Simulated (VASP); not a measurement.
Ge (a cell with a defect), 17 atoms in the cell. The cell holds a defect, 17 atoms: a = 8.004 Å, b = 8.004 Å, c = 8.004 Å, α = 60.00°, β = 60.00°, γ = 60.00°. 

```yaml
Program: VASP 6.6.1
Task: single point
Functional: PBE
Potentials_or_basis: VASP PAW PBE potentials, release 64 (Ge_d)
Cutoff: 520 eV
k_mesh: 2 × 2 × 2
Occupations: fermi-dirac, width 0.05 eV
Spin: no spin polarisation
Dipole_correction: no
Further_INCAR_settings: LREAL = Auto; ALGO = Normal; EDIFF = 1e-06; NBANDS = 133
```

Potentials or basis: VASP PAW PBE potentials, release 64 (Ge_d).

Command:

```console
$ cat potpaw_PBE.64/Ge_d/POTCAR > POTCAR
$ mpirun -np 1 vasp_std > vasp.out
```

Hardware: 1 thread of Intel(R) Xeon(R) Processor (Emerald Rapids), with other jobs on the host.

Task: Estimate the wall time of this run.

Result: It took 16 min on 1 thread of Intel(R) Xeon(R) Processor (Emerald Rapids), with other jobs on the host, peak memory 0.6 GiB. Counts: scf iterations 16, k points 8.
